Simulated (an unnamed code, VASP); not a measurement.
# Two plane-wave programs on HgTe

The input INCAR:

```
PREC     = Accurate       # precision mode
ENCUT    = 520            # plane-wave cutoff, eV
EDIFF    = 1E-6           # SCF threshold, eV
ISMEAR   = 0              # smearing method
SIGMA    = 0.15           # smearing width, eV
LREAL    = False          # projectors in reciprocal space
LASPH    = True           # aspherical terms in the spheres
NELM     = 100            # most SCF steps
ALGO     = Normal         # electronic algorithm
ISIF     = 2              # what is computed and relaxed
LWAVE    = False          # write WAVECAR
LCHARG   = True           # write CHGCAR
GGA      = PE             # functional
LELF     = True           # ELF
LVHAR    = True         
NBANDS   = 16             # bands
```

File KPOINTS:

```
Automatic mesh
0
Gamma
  14 14 14
```

Contents of POSCAR:

```
HgTe
1.0
    0.7857430856      3.6604129110      3.6604129110
    3.6604129110      0.7857430856      3.6604129110
    3.6604129110      3.6604129110      0.7857430856
Hg Te
1 1
Direct
    0.0000000000      0.0000000000      0.0000000000
    0.7500000000      0.7500000000      0.7500000000
```

Input for the unnamed code:

```yaml
crystal:
  lattice:
    - [0.7857430856, 3.660412911, 3.660412911]
    - [3.660412911, 0.7857430856, 3.660412911]
    - [3.660412911, 3.660412911, 0.7857430856]
  atoms:
    - { symbol: Hg, position: [0.0, 0.0, 0.0] }
    - { symbol: Te, position: [0.75, 0.75, 0.75] }
basis:
  ecutwfc: 420
kpoints:
  mp_grid: { grid: [14, 14, 14] }
hamiltonian:
  xc: pbe
scf:
  occupations: { method: gaussian, width: 0.15 }
output:
  forces: true
  stress: true
  eigenvalues: true
```

Alike in both runs: task single point; functional PBE; k mesh 14 × 14 × 14; occupations gaussian, width 0.15 eV; no spin polarisation.

|  | VASP | unnamed code |
| --- | --- | --- |
| version | VASP 6.6.1 | unnamed code |
| potentials or method | VASP PAW PBE potentials, release 64 (Hg, Te), cutoff 520 eV | scalar-relativistic, plane waves, PAW |
| valence electrons in the cell | 18 | 36 |

|  | VASP | unnamed code | unnamed code less VASP |
| --- | --- | --- | --- |
| gap on the k mesh at the Fermi level (eV) | none | none | - |
| pressure (GPa) | 11.8 | 11.6 | -0.16 |
| traceless stress, the component that is largest in VASP (GPa) | -6.05 | -5.99 | +0.054 |
| rms of the force components (eV/Å) | 0.845 | 0.826 | -0.0185 |

Atom by atom the forces differ by 0.019 eV/Å (rms over components). A gap of «none» marks a metal or a gap that the smearing closes. VASP's potentials hold 18 valence electrons a cell and the unnamed code's 36, so a difference there can come from the potentials and not from the codes.

Spin-orbit coupling is off throughout.

Time and hardware:

- unnamed code: 41 s of wall time on 1 thread of an Arm Neoverse V1, started by `dft run input.yaml --threads 1 --pin off --max-ram 2560MiB --backend cpu --events-out ev --progress --plain --runs-dir out`.

Each run was timed once on a host shared with other jobs, which can slow it. A time includes anything else that the run computed. The unnamed code was a development build.
